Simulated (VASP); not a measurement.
# CdSe (R3m) in VASP: a series of runs, part 2 of 2

VASP 6.6.1. Earlier steps stand in the parts before.

### 3 Single point, r2SCAN, non-collinear spin, zero start, spin-orbit coupling (epitaxial 111 strain +4.0%)

Contents of POSCAR:

```
CdSe
1.0
   -0.1534428726      3.0370493315      3.0370493315
    3.0370493315     -0.1534428726      3.0370493315
    3.0370493315      3.0370493315     -0.1534428726
Cd Se
1 1
Direct
   -0.0049977614     -0.0049977614     -0.0049977614
    0.2549977614      0.2549977614      0.2549977614
```

Contents of INCAR.step1:

```
  ALGO = Normal
  EDIFF = 1E-4
  ENCUT = 520
  GGA = PE
  GGA_COMPAT = False
  ISMEAR = -1
  LASPH = True
  LCHARG = False
  LREAL = False
  LSORBIT = True
  LWAVE = True
  MAGMOM = 0 0 0 0 0 0
  NBANDS = 30
  NELM = 150
  PREC = Accurate
  SIGMA = 0.02
```

Contents of INCAR.step2:

```
  ALGO = Normal
  EDIFF = 1E-6
  ENCUT = 520
  GGA_COMPAT = False
  ISIF = 2
  ISMEAR = -1
  ISTART = 1
  LASPH = True
  LCHARG = False
  LMIXTAU = True
  LORBIT = 11
  LORBMOM = True
  LREAL = False
  LSORBIT = True
  LWAVE = False
  MAGMOM = 0 0 0 0 0 0
  METAGGA = R2SCAN
  NBANDS = 30
  NELM = 150
  PREC = Accurate
  SIGMA = 0.02
```

Contents of KPOINTS:

```
k-points
0
Gamma
  8 8 8
```

Potentials or basis: VASP PAW PBE potentials, release 64 (Cd, Se).

On the command line:

```
> cat potpaw_PBE.64/Cd/POTCAR potpaw_PBE.64/Se/POTCAR > POTCAR
> cp INCAR.step1 INCAR
> mpirun -np 1 vasp_ncl > vasp.out
> cp INCAR.step2 INCAR
> mpirun -np 1 vasp_ncl > vasp.out
```

OUTCAR:

```text
EDIFF = 1E-6
   ENCUT = 520
   ISIF = 2
   ISMEAR = -1
   ISTART = 1
   LASPH = True
   LORBIT = 11
   LREAL = False
   LSORBIT = True
   METAGGA = R2SCAN
   NELM = 150
   PREC = Accurate

 ion  position               nearest neighbor table
   1  0.995  0.995  0.995-   2 2.67   2 2.71   2 2.71   2 2.71
   2  0.255  0.255  0.255-   1 2.67   1 2.71   1 2.71   1 2.71

  LATTYP: Found a trigonal (rhomboedric) cell.
 ALAT       =     4.2977764017
 COS(alpha) =     0.4489033872

  Lattice vectors:

 A1 = (  -0.1534428726,   3.0370493315,   3.0370493315)
 A2 = (   3.0370493315,  -0.1534428726,   3.0370493315)
 A3 = (   3.0370493315,   3.0370493315,  -0.1534428726)

Analysis of symmetry for initial positions (statically):
=====================================================================
 Subroutine PRICEL returns:
 Original cell was already a primitive cell.

 Routine SETGRP: Setting up the symmetry group for a
 trigonal (rhombohedral) supercell.

 Subroutine GETGRP returns: Found  6 space group operations
 (whereof  6 operations were pure point group operations)
 out of a pool of 12 trial point group operations.

The static configuration has the point symmetry C_3v.

Analysis of symmetry for dynamics (positions and initial velocities):
=====================================================================
 Subroutine PRICEL returns:
 Original cell was already a primitive cell.

 Routine SETGRP: Setting up the symmetry group for a
 trigonal (rhombohedral) supercell.

 Subroutine GETGRP returns: Found  6 space group operations
 (whereof  6 operations were pure point group operations)
 out of a pool of 12 trial point group operations.

The dynamic configuration has the point symmetry C_3v.

Analysis of structural, dynamic, and magnetic symmetry:
=====================================================================
 Subroutine PRICEL returns:
 Original cell was already a primitive cell.

 Routine SETGRP: Setting up the symmetry group for a
 trigonal (rhombohedral) supercell.

 Subroutine GETGRP returns: Found  6 space group operations
 (whereof  6 operations were pure point group operations)
 out of a pool of 12 trial point group operations.

The overall configuration has the point symmetry C_3v.

 Subroutine INISYM returns: Found  6 space group operations
 (whereof  6 operations are pure point group operations),
 and found     1 'primitive' translations

----------------------------------------------------------------------------------------

                                     Primitive cell

  volume of cell :      60.2678

  direct lattice vectors                    reciprocal lattice vectors
    -0.153442873  3.037049332  3.037049332    -0.152654105  0.160777157  0.160777157
     3.037049332 -0.153442873  3.037049332     0.160777157 -0.152654105  0.160777157
     3.037049332  3.037049332 -0.153442873     0.160777157  0.160777157 -0.152654105

  length of vectors
     4.297776402  4.297776402  4.297776402     0.273864683  0.273864683  0.273864683
[... 933 lines left out ...]

  FORCE on cell =-STRESS in cart. coord.  units (eV):
  Direction    XX          YY          ZZ          XY          YZ          ZX
  --------------------------------------------------------------------------------------
  -------------------------------------------------------------------------------------
  Total       -0.7384363     -0.7384363     -0.7384363      0.4060634      0.4060634      0.4060634
  in kB      -19.6308197    -19.6308197    -19.6308197     10.7949155     10.7949155     10.7949155
  external PRESSURE =     -19.6308197 kB  Pullay stress =       0.0000000 kB

 VOLUME and BASIS-vectors are now :
 -----------------------------------------------------------------------------
  energy-cutoff  :      520.00
  volume of cell :       60.27
      direct lattice vectors                 reciprocal lattice vectors
    -0.153442873  3.037049332  3.037049332    -0.152654105  0.160777157  0.160777157
     3.037049332 -0.153442873  3.037049332     0.160777157 -0.152654105  0.160777157
     3.037049332  3.037049332 -0.153442873     0.160777157  0.160777157 -0.152654105

 POSITION                                       TOTAL-FORCE (eV/Angst)
 -----------------------------------------------------------------------------------
      5.89107      5.89107      5.89107        -0.003924     -0.003924     -0.003924
      1.50975      1.50975      1.50975         0.003924      0.003924      0.003924
 -----------------------------------------------------------------------------------
    total drift:                               -0.000706     -0.000706     -0.000706

  FREE ENERGIE OF THE ION-ELECTRON SYSTEM (eV)
  ---------------------------------------------------
  free  energy   TOTEN  =       -35.9171335499 eV

  energy  without entropy=      -35.9171335498  energy(sigma->0) =      -35.91713355

 orbital moment (x)

 # of ion     p       d       tot
 ----------------------------------------
  1         0.000   0.000   0.000
  2        -0.000  -0.000  -0.000
 ----------------------------------------
           -0.000   0.000   0.000

 orbital moment (y)

 # of ion     p       d       tot
 ----------------------------------------
  1         0.000  -0.000  -0.000
  2        -0.000   0.000  -0.000
 ----------------------------------------
           -0.000  -0.000  -0.000

 orbital moment (z)

 # of ion     p       d       tot
 ----------------------------------------
  1         0.000   0.000   0.000
  2         0.000   0.000   0.000
 ----------------------------------------
            0.000   0.000   0.000

 Spin-Orbit-Coupling matrix elements

 Ion:    1  E_soc:     -0.0538453
 l=   1
     0.0000000    -0.0022416    -0.0022416
    -0.0022416     0.0000000    -0.0022416
    -0.0022416    -0.0022416     0.0000000
 l=   2
     0.0000000    -0.0013677     0.0000000    -0.0013677    -0.0053649
    -0.0013677     0.0000000    -0.0040237    -0.0013677    -0.0013412
     0.0000000    -0.0040237     0.0000000    -0.0040237     0.0000000
    -0.0013677    -0.0013677    -0.0040237     0.0000000    -0.0013412
    -0.0053649    -0.0013412     0.0000000    -0.0013412     0.0000000
 l=   3
     0.0000000     0.0000000     0.0000000     0.0000000     0.0000000     0.0000000     0.0000000
     0.0000000     0.0000000     0.0000000     0.0000000     0.0000000     0.0000000     0.0000000
     0.0000000     0.0000000     0.0000000     0.0000000     0.0000000     0.0000000     0.0000000
     0.0000000     0.0000000     0.0000000     0.0000000     0.0000000     0.0000000     0.0000000
     0.0000000     0.0000000     0.0000000     0.0000000     0.0000000     0.0000000     0.0000000
     0.0000000     0.0000000     0.0000000     0.0000000     0.0000000     0.0000000     0.0000000
     0.0000000     0.0000000     0.0000000     0.0000000     0.0000000     0.0000000     0.0000000

 Ion:    2  E_soc:     -0.0381173
 l=   1
     0.0000000    -0.0063470    -0.0063470
    -0.0063470     0.0000000    -0.0063470
    -0.0063470    -0.0063470     0.0000000
 l=   2
     0.0000000    -0.0000029     0.0000000    -0.0000029    -0.0000030
    -0.0000029     0.0000000    -0.0000023    -0.0000029    -0.0000008
     0.0000000    -0.0000023     0.0000000    -0.0000023     0.0000000
    -0.0000029    -0.0000029    -0.0000023     0.0000000    -0.0000008
    -0.0000030    -0.0000008     0.0000000    -0.0000008     0.0000000
 l=   3
     0.0000000     0.0000000     0.0000000     0.0000000     0.0000000     0.0000000     0.0000000
     0.0000000     0.0000000     0.0000000     0.0000000     0.0000000     0.0000000     0.0000000
     0.0000000     0.0000000     0.0000000     0.0000000     0.0000000     0.0000000     0.0000000
     0.0000000     0.0000000     0.0000000     0.0000000     0.0000000     0.0000000     0.0000000
     0.0000000     0.0000000     0.0000000     0.0000000     0.0000000     0.0000000     0.0000000
     0.0000000     0.0000000     0.0000000     0.0000000     0.0000000     0.0000000     0.0000000
     0.0000000     0.0000000     0.0000000     0.0000000     0.0000000     0.0000000     0.0000000

 total charge

# of ion       s       p       d       tot
------------------------------------------
    1        0.410   0.269   9.572  10.251
    2        1.441   2.415   0.017   3.874
--------------------------------------------------
tot          1.851   2.684   9.590  14.124

 magnetization (x)

# of ion       s       p       d       tot
------------------------------------------
    1        0.000   0.000  -0.000   0.000
    2       -0.000  -0.000   0.000  -0.000
--------------------------------------------------
tot          0.000  -0.000  -0.000   0.000

 magnetization (y)

# of ion       s       p       d       tot
------------------------------------------
    1       -0.000   0.000   0.000  -0.000
    2        0.000   0.000   0.000   0.000
--------------------------------------------------
tot         -0.000   0.000   0.000  -0.000

 magnetization (z)

# of ion       s       p       d       tot
------------------------------------------
    1       -0.000   0.000   0.000  -0.000
    2       -0.000  -0.000   0.000  -0.000
--------------------------------------------------
tot         -0.000  -0.000   0.000  -0.000
```

Wall time 11 min (1 thread of Intel Xeon 6975P-C (Granite Rapids), shared host); peak memory 0.57 GiB.

Results:

| Quantity | Value |
| --- | --- |
| Free energy | -35.9171 eV |
| Pressure | -2.0 GPa |
| Largest force | 0.007 eV/Å |
| Net moment | 0.00 μB per cell |
| Valence electrons inside the program's atomic spheres | Cd 10.25; Se 3.87 |

Forces in eV/Å, atoms in the order of the input:
```
Cd  -0.004 -0.004 -0.004
Se   0.004  0.004  0.004
```

Moments on the atoms (μB; x, y, z):
```
Cd  0.00 0.00 0.00
Se  0.00 0.00 0.00
```

Caveat: the cell differs from its parent crystal (epitaxial 111 strain +4.0%); the structure was generated, so it needn't be the stable form of CdSe; the PAW data sets were made with another functional, which shifts forces and pressure a little.
